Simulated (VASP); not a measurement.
A run of VASP 6.6.1 is set up as follows.

The input POSCAR:

```
MnPtO6
1.0
    4.6856717400      0.0000000000      0.0000000000
   -2.3428358700      4.0579152600      0.0000000000
   -2.3428358700      1.3526387500      4.3340087600
Mn O Pt
1 6 1
Direct
    0.5000000000      0.5000000000      0.5000000000
    0.2420000000      0.1180000000      0.7510000000
    0.8820000000      0.3730000000      0.7510000000
    0.6270000000      0.7580000000      0.7510000000
    0.7580000000      0.8820000000      0.2490000000
    0.1180000000      0.6270000000      0.2490000000
    0.3730000000      0.2420000000      0.2490000000
    0.0000000000      0.0000000000      0.0000000000
```

INCAR.step1

```
SYSTEM = MnPtO6
ALGO = Normal ; EDIFF = 1E-5
ENCUT = 660 ; GGA = PE
GGA_COMPAT = .False. ; ISMEAR = -1
LASPH = .True. ; LCHARG = .False.
LDAU = .True. ; LDAUJ = 0 0 0
LDAUL = 2 -1 -1 ; LDAUTYPE = 2
LDAUU = 5.1 0 0 ; LMAXMIX = 4
LREAL = .False. ; LWAVE = .True.
NBANDS = 44 ; NELM = 200
PREC = Accurate ; SIGMA = 0.1
```

Contents of INCAR.step2:

```
SYSTEM = MnPtO6
ALGO = Normal ; EDIFF = 1E-6
ENCUT = 660 ; GGA_COMPAT = .False.
ISIF = 2 ; ISMEAR = -1
ISTART = 1 ; LASPH = .True.
LCHARG = .False. ; LDAU = .True.
LDAUJ = 0 0 0 ; LDAUL = 2 -1 -1
LDAUPRINT = 1 ; LDAUTYPE = 2
LDAUU = 5.1 0 0 ; LMAXMIX = 4
LMIXTAU = .True. ; LREAL = .False.
LWAVE = .False. ; METAGGA = R2SCAN
NBANDS = 44 ; NELM = 200
PREC = Accurate ; SIGMA = 0.1
```

Contents of KPOINTS:

```
k-points
0
Gamma
  5 5 5
  0 0 0
```

Potentials or basis: VASP PAW PBE potentials, release 64 (Mn_sv, O, Pt_sv_GW).

Command:

```console
$ cat potpaw_PBE.64/Mn_sv/POTCAR potpaw_PBE.64/O/POTCAR potpaw_PBE.64/Pt_sv_GW/POTCAR > POTCAR
$ cp INCAR.step1 INCAR
$ mpirun -np 1 vasp_std > vasp.out
$ cp INCAR.step2 INCAR
$ mpirun -np 1 vasp_std > vasp.out
```

**Question.** Predict the pressure.

**Answer.** 15.9 GPa.

**Question.** What does it give for the largest force?

**Answer.** 3.344 eV/Å.

**Question.** What does it give for the band gap on the k mesh?

**Answer.** Zero (an odd number of electrons rules out a gap without spin polarisation).

Stress tensor (GPa, compression positive):
```
19.09  0.00  0.00
 0.00 19.09  0.00
 0.00  0.00  9.52
```

Caveat: the cell stands under pressure; the PAW data sets were made with another functional, which shifts forces and pressure a little; spin-orbit coupling is left out, which moves the levels of the heavy elements; an odd number of electrons without spin polarisation forces a metal; a magnetic or distorted state may lie lower; the run has no spin polarisation; U without spin polarisation on a metal has little footing. Spin polarisation is off, so any magnetic state and its effect on volume and gap are missing.

The r2SCAN+U single point behind this (8 atoms in its input) took 6.9 min on one MPI rank of Intel Xeon 6975P-C (Granite Rapids). The host was shared, so the time is rough.
